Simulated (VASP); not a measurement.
Runs of VASP 6.6.1 on SnO2. The structure is that of space group P4_2/mnm (No. 136), or close to it. The cells are those of the table. 

```csv
cell,gap on the mesh (eV),pressure (GPa),largest force (eV/Å)
"a = 4.635, b = 4.635, c = 3.238 Å, 6 atoms",1.48,(d),0.08
"a = 5.021, b = 5.021, c = 3.108 Å, 6 atoms",0.63,-2.2,0.07
"a = 4.828, b = 4.828, c = 2.979 Å, 6 atoms",1.92,24.6,0.91
"a = 5.021, b = 5.021, c = 2.979 Å, 6 atoms",(c),8.4,0.33
"a = 4.828, b = 4.828, c = 3.108 Å, 6 atoms",(b),10.9,0.35
"a = 4.635, b = 4.635, c = 3.368 Å, 6 atoms",0.92,(a),0.18
"a = 4.635, b = 4.635, c = 3.497 Å, 6 atoms",0.45,-0.9,0.29
```

Alike in all rows: task single point; level PBE; potentials or basis VASP PAW PBE potentials, release 64 (Sn_d, O); no spin polarisation; k mesh 6 × 6 × 8; cutoff (eV) 520; smearing gaussian 0.05 eV.

Q: Fill in the values left out.

A: (a) 6.8; (b) 1.28; (c) 1.21; (d) 17.1.

Caveats: spin-orbit coupling is left out, which moves the levels of the heavy elements; semilocal functionals underestimate gaps, and a narrow one can read as zero (at least some runs); the cell stands under pressure (at least some runs); the stress differs along the axes, from -7 to 7 GPa (at least some runs); the stress differs along the axes, from 15 to 44 GPa (at least some runs); the stress differs along the axes, from -2 to 28 GPa (at least some runs); the stress differs along the axes, from 7 to 19 GPa (at least some runs).

A k mesh can miss the band edges, and the runs leave out spin-orbit coupling on Sn.

Run times: 7 timed runs behind this (PBE single point; inputs of 6 atoms) took 74 s to 1.8 min of wall time each (median 1.7 min), on one MPI rank of Intel Xeon 8481C. Launch command: `mpirun -np 1 vasp_std > vasp.out`. The hosts were shared with other jobs.
